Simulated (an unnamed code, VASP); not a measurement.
# Two plane-wave programs on TaS2

```
S Ta
1.0
     3.23763    0.00000    0.00000
    -1.61881    2.80387    0.00000
     0.00000    0.00000   24.52000
S Ta
2 1
Direct
  0.66667 0.33333 0.31347
  0.66667 0.33333 0.44198
  0.33333 0.66667 0.37782
```

Alike in both runs: task single point; functional PBEsol; dispersion D4; k mesh 12 × 12 × 1; occupations gaussian, width 0.04 eV; no spin polarisation.

|  | VASP | unnamed code |
| --- | --- | --- |
| version | VASP 6.6.1 | unnamed code |
| potentials or method | VASP PAW PBE potentials, release 64 (S, Ta_pv), cutoff 400 eV | scalar-relativistic, plane waves, PAW |
| valence electrons in the cell | 23 | 25 |

The unnamed code gave:

| Item | Value |
| --- | --- |
| gap on the k mesh at the Fermi level (eV) | none |
| rms of the force components (eV/Å) | 0.026 |

Problem. Estimate VASP's values.

Solution. gap on the k mesh at the Fermi level (eV): none; rms of the force components (eV/Å): 0.025.

VASP's potentials were made for PBE, not for PBEsol, and the unnamed code warns of the same on its side. A gap of «none» marks a metal or a gap that the smearing closes. VASP's potentials hold 23 valence electrons a cell and the unnamed code's 25, so a difference there can come from the potentials and not from the codes.

Neither program's run includes spin-orbit coupling.

How long it took:

- unnamed code: 3.8 s of wall time on 2 threads of an Intel Xeon Platinum 8375C (Ice Lake), started by `dft run input.yaml --threads 2 --pin off --max-ram 5120MiB --backend cpu --events-out ev --progress --plain --runs-dir out`.

Each run was timed once on a host shared with other jobs, which can slow it. A run may also have computed things that aren't shown. The unnamed code was a development build.
